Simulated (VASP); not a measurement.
A run of VASP 6.6.1 is set up as follows.

The input INCAR:

```
SYSTEM = LuScN2
ALGO = Normal
EDIFF = 1E-6
ENCUT = 600
GGA = PE
GGA_COMPAT = .False.
ISIF = 2
ISMEAR = 0
LASPH = .True.
LCHARG = .False.
LREAL = .False.
LWAVE = .False.
NBANDS = 31
NELM = 120
PREC = Accurate
SIGMA = 0.1
```

The input KPOINTS:

```
k-points
0
Gamma
  12 12 16
  0 0 0
```

POSCAR

```
LuScN2
1.0
    4.0503767327      0.0000000000      0.0000000000
    0.0000000000      4.0503767327      0.0000000000
    0.0000000000      0.0000000000      2.8674376122
Lu Sc N
1 1 2
Direct
    0.5000000000      0.5000000000      0.0000000000
    0.0000000000      0.0000000000      0.0000000000
    0.0000000000      0.5000000000      0.5000000000
    0.5000000000      0.0000000000      0.5000000000
```

Potentials or basis: VASP PAW PBE potentials, release 64 (Lu, Sc_sv, N).

Launch:

```console
$ cat potpaw_PBE.64/Lu/POTCAR potpaw_PBE.64/Sc_sv/POTCAR potpaw_PBE.64/N/POTCAR > POTCAR
$ mpirun -np 1 vasp_std > vasp.out
```

(1) Estimate the band gap on the k mesh.

(2) Estimate the pressure.

Answers

(1) zero (band 23 reaches 6.03 eV, above the bottom of band 24 at 5.15 eV).

(2) 0.9 GPa.

Caveat: spin-orbit coupling is left out, which moves the levels of the heavy elements.

Time and hardware: the PBE single point behind this (4 atoms in its input) took 5.5 min (wall time) on one MPI rank of Intel Xeon 6975P-C. The host was shared, so the time is rough.
